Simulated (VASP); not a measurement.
# ZnPt3 (P1) in VASP: single point with LDA

Aim: the single point of ZnPt3 with LDA.

Everything below comes from runs of VASP 6.6.1. Logs are shortened: lines on timing, memory, paths and dates and some standing lists are left out, and cuts for length are marked.

## Step 1: The cell of the first run

The typed cell holds 4 atoms: a = 3.851 Å, b = 3.863 Å, c = 3.796 Å, α = 91.01°, β = 86.56°, γ = 91.38°.

## Step 2: Single point, LDA

INCAR reads:

```
SYSTEM = ZnPt3
PREC = Accurate
ENCUT = 500
EDIFF = 1E-6
ISMEAR = -1
SIGMA = 0.1
LREAL = .False.
LASPH = .True.
NELM = 120
ALGO = Normal
ISIF = 2
LWAVE = .False.
LCHARG = .False.
GGA = CA
NBANDS = 29
GGA_COMPAT = .False.
```

KPOINTS reads:

```
regular mesh
0
Gamma
  4 4 4
  0 0 0
```

POSCAR reads:

```
ZnPt3
1.0
    3.8492841715     -0.0460765392      0.1144701501
   -0.0460765392      3.8623258355     -0.0331350417
    0.1144701501     -0.0331350417      3.7938020083
Zn Pt
1 3
Direct
    0.0259100000      0.9950900000      0.0062400000
    0.0033700000      0.4969700000      0.5108100000
    0.5052000000      0.0067300000      0.5217300000
    0.4944700000      0.5074400000      0.9987600000
```

Potentials or basis: VASP PAW LDA potentials, release 64 (Zn, Pt).

The run is started by

```sh
$ cat potpaw_LDA.64/Zn/POTCAR potpaw_LDA.64/Pt/POTCAR > POTCAR
$ mpirun -np 1 vasp_std > vasp.out
```

OUTCAR:

```text
SYSTEM = ZnPt3
   PREC = Accurate
   ENCUT = 500
   EDIFF = 1E-6
   ISMEAR = -1
   LREAL = .False.
   LASPH = .True.
   NELM = 120
   ISIF = 2
   GGA = CA

 ion  position               nearest neighbor table
   1  0.026  0.995  0.006-   3 2.53   4 2.64   4 2.65   2 2.67   2 2.70   3 2.72   2 2.73   2 2.73
                             4 2.75   3 2.77   3 2.80   4 2.88
   2  0.003  0.497  0.511-   4 2.62   4 2.63   3 2.66   1 2.67   1 2.70   4 2.72   3 2.73   1 2.73
                             1 2.73   3 2.74   3 2.78   4 2.84
   3  0.505  0.007  0.522-   1 2.53   4 2.63   2 2.66   4 2.67   1 2.72   2 2.73   2 2.74   4 2.74
                             1 2.77   2 2.78   4 2.80   1 2.80
   4  0.494  0.507  0.999-   2 2.62   3 2.63   2 2.63   1 2.64   1 2.65   3 2.67   2 2.72   3 2.74
                             1 2.75   3 2.80   2 2.84   1 2.88

  LATTYP: Found a triclinic cell.
 ALAT       =     3.8512614941
 B/A-ratio  =     1.3613086513
 C/A-ratio  =     1.0029811772
 COS(alpha) =     0.0049456674
 COS(beta)  =     0.0241400129
 COS(gamma) =     0.6911806835

  Lattice vectors:

 A1 = (  -3.8492841715,   0.0460765392,  -0.1144701501)
 A2 = (  -3.7348140214,   0.0129414975,   3.6793318582)
 A3 = (  -0.0460765392,   3.8623258355,  -0.0331350417)

Analysis of symmetry for initial positions (statically):
=====================================================================
 Subroutine PRICEL returns:
 Original cell was already a primitive cell.

 Routine SETGRP: Setting up the symmetry group for a
 triclinic supercell.

 Subroutine GETGRP returns: Found  1 space group operations
 (whereof  1 operations were pure point group operations)
 out of a pool of  2 trial point group operations.

The static configuration has the point symmetry C_1 .

Analysis of symmetry for dynamics (positions and initial velocities):
=====================================================================
 Subroutine PRICEL returns:
 Original cell was already a primitive cell.

 Routine SETGRP: Setting up the symmetry group for a
 triclinic supercell.

 Subroutine GETGRP returns: Found  1 space group operations
 (whereof  1 operations were pure point group operations)
 out of a pool of  2 trial point group operations.

The dynamic configuration has the point symmetry C_1 .

 Subroutine INISYM returns: Found  1 space group operations
 (whereof  1 operations are pure point group operations),
 and found     1 'primitive' translations

----------------------------------------------------------------------------------------

                                     Primitive cell

  volume of cell :      56.3406

  direct lattice vectors                    reciprocal lattice vectors
     3.849284171 -0.046076539  0.114470150     0.260057452  0.003035328 -0.007820187
    -0.046076539  3.862325836 -0.033135042     0.003035328  0.258966180  0.002170224
     0.114470150 -0.033135042  3.793802008    -0.007820187  0.002170224  0.263842732

  length of vectors
     3.851261494  3.862742787  3.795673198     0.260192711  0.258993061  0.263967522

  position of ions in fractional coordinates (direct lattice)
     0.025910000  0.995090000  0.006240000
     0.003370000  0.496970000  0.510810000
     0.505200000  0.006730000  0.521730000
     0.494470000  0.507440000  0.998760000

  ion indices of the primitive-cell ions
   primitive index   ion index
                 1           1
                 2           2
                 3           3
                 4           4

----------------------------------------------------------------------------------------

 KPOINTS: regular mesh

Automatic generation of k-mesh.
 Grid dimensions read from file:
 generate k-points for:    4    4    4

 Generating k-lattice:

  Cartesian coordinates                     Fractional coordinates (reciprocal lattice)
     0.065014363  0.000758832 -0.001955047     0.250000000  0.000000000  0.000000000
     0.000758832  0.064741545  0.000542556     0.000000000  0.250000000  0.000000000
    -0.001955047  0.000542556  0.065960683     0.000000000 -0.000000000  0.250000000

  Length of vectors
     0.065048178  0.064748265  0.065991881

  Shift w.r.t. Gamma in fractional coordinates (k-lattice)
     0.000000000  0.000000000  0.000000000

 Subroutine IBZKPT returns following result:
 ===========================================

 Found     36 irreducible k-points:

 Following reciprocal coordinates:
            Coordinates               Weight
  0.000000  0.000000  0.000000      1.000000
  0.250000 -0.000000  0.000000      2.000000
  0.500000 -0.000000  0.000000      1.000000
 -0.000000  0.250000  0.000000      2.000000
  0.250000  0.250000  0.000000      2.000000
  0.500000  0.250000  0.000000      2.000000
[... 16 lines left out ...]
  0.000000 -0.250000  0.250000      2.000000
  0.250000 -0.250000  0.250000      2.000000
 [... further k-points ...]
   k-points           NKPTS =     36   k-points in BZ     NKDIM =     36   number of bands    NBANDS=     29
   number of dos      NEDOS =    301   number of ions     NIONS =      4
   total plane-waves  NPLWV =  21952
   dimension x,y,z NGX =    28 NGY =   28 NGZ =   28
   dimension x,y,z NGXF=    56 NGYF=   56 NGZF=   56
   ions per type =               1   3
   NGX,Y,Z   is equivalent  to a cutoff of  12.09, 12.05, 12.26 a.u.
   NGXF,Y,Z  is equivalent  to a cutoff of  24.17, 24.10, 24.53 a.u.
 SYSTEM =  ZnPt3
   PREC   = accura    normal or accurate (medium, high low for compatibility)
   ISTART =      0    job   : 0-new  1-cont  2-samecut
   ICHARG =      2    charge: 1-file 2-atom 10-const
   ISPIN  =      1    spin polarized calculation?
   LNONCOLLINEAR =      F non collinear calculations
   LSORBIT =      F    spin-orbit coupling
   LASPH  =      T    aspherical Exc in radial PAW
   ENCUT  =  500.0 eV  36.75 Ry    6.06 a.u.   7.02  7.04  6.92*2*pi/ulx,y,z
   NELM   =    120;   NELMIN=  2; NELMDL= -5     # of ELM steps
   EDIFF  = 0.1E-05   stopping-criterion for ELM
   LREAL  =      F    real-space projection
   EDIFFG = 0.1E-04   stopping-criterion for IOM
   NSW    =      0    number of steps for IOM
   IBRION =     -1    ionic relax: 0-MD 1-quasi-New 2-CG
   NFREE  =      0    steps in history (QN), initial steepest desc. (CG)
   ISIF   =      2    stress and relaxation
   ISYM   =      2    0-nonsym 1-usesym 2-fastsym
   POTIM  = 0.5000    time-step for ionic-motion
   TEBEG  =    0.0;   TEEND  =   0.0 temperature during run
   PSTRESS=    0.0 pullay stress
   NELECT =      42.0000    total number of electrons
   NUPDOWN=      -1.0000    fix difference up-down
   EMIN   =  10.00;   EMAX   =-10.00  energy-range for DOS
   EFERMI =   0.00;   METHOD = LEGACY
   ISMEAR =    -1;   SIGMA  =   0.10  broadening in eV -4-tet -1-fermi 0-gaus
   EFERMI_NEDOS =   21; number of points for ismear=-14 and -15
   IALGO  =     38    algorithm
   IMIX   =      4    mixing-type and parameters
     AMIX     =   0.40;   BMIX     =  1.00
     AMIX_MAG =   1.60;   BMIX_MAG =  1.00
  volume/ion in A,a.u.               =      14.09        95.05
  Fermi-wavevector in a.u.,A,eV,Ry     =   1.484399  2.805108 29.979631  2.203441
  Thomas-Fermi vector in A             =   2.597941
   LORBIT       =      0    0 simple, 1 ext, 2 COOP (PROOUT), +10 PAW based schemes
   GGA     = CA    functional components
   LHFCALC =     F    Hartree Fock is set to
   AEXX    =    0.0000 exact exchange contribution
   IVDW    =     0    specifies the selected vdW correction
   LEPSILON=     F    determine dielectric tensor
   LRPA    =     F    only Hartree local field effects (RPA)
 non-spin polarized calculation
  energy-cutoff  :      500.00
  volume of cell :       56.34
 maximum number of plane-waves:      1448
   NGX = 15   NGY = 15   NGZ = 13

 number of electron      42.0000007 magnetization

 Free energy of the ion-electron system (eV)
  ---------------------------------------------------
  ext. energy  EPLUGINS =         0.00000000
  ---------------------------------------------------
  free energy    TOTEN  =       -25.62424503 eV

  energy without entropy =      -25.54084937  energy(sigma->0) =      -25.58254720

 E-fermi :   9.7685     XC(G=0): -13.6558

 val. band max:        9.7614358194   @ k =  -0.2500   0.5000   0.2500
 cond. band min:       9.7723044259   @ k =  -0.2500   0.0000   0.2500
 fundamental gap:      0.0108686066
 Fermi energy:         9.7684781916

 k-point     1 :       0.0000    0.0000    0.0000
  band No.  band energies     occupation
      1      -0.8033      2.00000
      2       1.9715      2.00000
      3       1.9875      2.00000
      4       2.1965      2.00000
      5       2.2242      2.00000
      6       2.2670      2.00000
[... 21 lines left out ...]
     28      19.3922      0.00000
     29      19.8947      0.00000

 k-point     2 :       0.2500   -0.0000    0.0000
  band No.  band energies     occupation
      1       0.0039      2.00000
      2       2.1661      2.00000
      3       2.2526      2.00000
      4       2.3833      2.00000
      5       2.4744      2.00000
      6       2.4826      2.00000
[... 21 lines left out ...]
     28      19.6546      0.00000
     29      20.5576      0.00000

 k-point     3 :       0.5000   -0.0000    0.0000
  band No.  band energies     occupation
      1       1.7664      2.00000
      2       1.9640      2.00000
      3       2.5152      2.00000
      4       2.5496      2.00000
      5       2.7487      2.00000
      6       2.7707      2.00000
[... 21 lines left out ...]
     28      18.3390      0.00000
     29      19.9029      0.00000

 k-point     4 :      -0.0000    0.2500    0.0000
  band No.  band energies     occupation
      1      -0.0041      2.00000
      2       2.1350      2.00000
      3       2.2424      2.00000
      4       2.3919      2.00000
      5       2.4523      2.00000
      6       2.5101      2.00000
[... 21 lines left out ...]
     28      19.8723      0.00000
     29      20.4438      0.00000

 k-point     5 :       0.2500    0.2500    0.0000
  band No.  band energies     occupation
      1       0.7665      2.00000
      2       2.3786      2.00000
      3       2.4250      2.00000
      4       2.5425      2.00000
      5       2.5934      2.00000
      6       2.6527      2.00000
[... 21 lines left out ...]
     28      20.5036      0.00000
     29      21.3695      0.00000
[... 510 lines left out ...]
     28      17.9338      0.00000
     29      23.4316      0.00000

 k-point    22 :      -0.2500    0.5000    0.2500
  band No.  band energies     occupation
      1       2.2042      2.00000
      2       2.2846      2.00000
      3       2.5026      2.00000
      4       2.7666      2.00000
      5       2.8551      2.00000
      6       2.9941      2.00000
[... 21 lines left out ...]
     28      20.5561      0.00000
     29      22.7547      0.00000

 k-point    23 :       0.0000   -0.2500    0.2500
  band No.  band energies     occupation
      1       0.7105      2.00000
      2       2.3425      2.00000
      3       2.4169      2.00000
      4       2.5430      2.00000
      5       2.5767      2.00000
      6       2.6363      2.00000
[... 21 lines left out ...]
     28      20.6311      0.00000
     29      21.1463      0.00000

 k-point    24 :       0.2500   -0.2500    0.2500
  band No.  band energies     occupation
      1       1.0533      2.00000
      2       2.2811      2.00000
      3       2.3061      2.00000
      4       2.6723      2.00000
      5       2.7062      2.00000
      6       2.7353      2.00000
[... 21 lines left out ...]
     28      21.2687      0.00000
     29      21.6191      0.00000

 [... further k-points ...]
[... 5 lines left out ...]
  --------------------------------------------------------------------------------------
  -------------------------------------------------------------------------------------
  Total        2.1156344      1.4117368      2.7415000      0.9944215      0.8557680     -3.1020164
  in kB       60.1629985     40.1460287     77.9609469     28.2786955     24.3357587    -88.2130708
  external PRESSURE =      59.4233247 kB  Pullay stress =       0.0000000 kB

 VOLUME and BASIS-vectors are now :
 -----------------------------------------------------------------------------
  energy-cutoff  :      500.00
  volume of cell :       56.34
      direct lattice vectors                 reciprocal lattice vectors
     3.849284171 -0.046076539  0.114470150     0.260057452  0.003035328 -0.007820187
    -0.046076539  3.862325836 -0.033135042     0.003035328  0.258966180  0.002170224
     0.114470150 -0.033135042  3.793802008    -0.007820187  0.002170224  0.263842732

 POSITION                                       TOTAL-FORCE (eV/Angst)
 -----------------------------------------------------------------------------------
      0.05460      3.84196     -0.00633        -0.711350      0.080944      0.461810
      0.04855      1.90238      1.92183        -0.170677      0.262136     -0.358411
      2.00407     -0.01457      2.03695         0.313013     -0.334474     -1.191963
      1.99430      1.90402      3.82889         0.569014     -0.008606      1.088564
 -----------------------------------------------------------------------------------
    total drift:                                0.000346     -0.000758      0.000231

  FREE ENERGIE OF THE ION-ELECTRON SYSTEM (eV)
  ---------------------------------------------------
  free  energy   TOTEN  =       -25.6242450289 eV

  energy  without entropy=      -25.5408493743  energy(sigma->0) =      -25.58254720
```

It took 30 s on 1 thread of Intel Xeon 8481C, shared host; peak memory 0.17 GiB.

Results:

```yaml
Free_energy: -25.6242 eV
Pressure: 5.9 GPa
Largest_force: 1.277 eV/Å
Band_gap_on_the_k_mesh: zero (bands 21 and 22 overlap by 1.41 eV)
```

Forces on the atoms (eV/Å):
```
Zn  -0.711  0.081  0.462
Pt  -0.171  0.262 -0.358
Pt   0.313 -0.334 -1.192
Pt   0.569 -0.009  1.089
```

Stress tensor (GPa, compression positive):
```
 6.02  2.83 -8.82
 2.83  4.01  2.43
-8.82  2.43  7.80
```

Levels at points of the mesh, in eV from the Fermi level:
| k point | band 19 | band 20 | band 21 | band 22 | band 23 | band 24 |
| --- | --- | --- | --- | --- | --- | --- |
| (0.00, 0.00, 0.00) | 0.82 | 0.93 | 1.02 | 1.06 | 1.19 | 1.46 |
| (0.50, 0.00, 0.00) | -1.88 | -1.77 | -0.50 | 0.95 | 5.25 | 6.89 |
| (0.00, 0.50, 0.00) | -1.72 | -1.57 | -0.42 | 0.98 | 5.37 | 6.95 |
| (0.50, 0.50, 0.00) | -1.56 | -1.39 | -1.33 | 0.12 | 1.87 | 2.36 |
| (0.00, 0.00, 0.50) | -1.92 | -1.70 | -0.58 | 0.82 | 5.08 | 6.93 |
| (0.50, 0.00, 0.50) | -1.61 | -1.26 | -1.14 | 0.27 | 1.72 | 2.92 |
| (0.00, 0.50, 0.50) | -1.59 | -1.31 | -1.23 | 0.18 | 2.08 | 2.43 |
| (0.50, 0.50, 0.50) | -1.15 | -0.99 | -0.17 | 0.21 | 0.35 | 0.75 |

Caveat: the k points lie up to 0.41 Å⁻¹ apart, too coarse for converged energies and pressures of a metal; spin-orbit coupling is left out, which moves the levels of the heavy elements; forces of over 1 eV/Å act on the atoms, so gaps and moduli don't describe the material at rest.
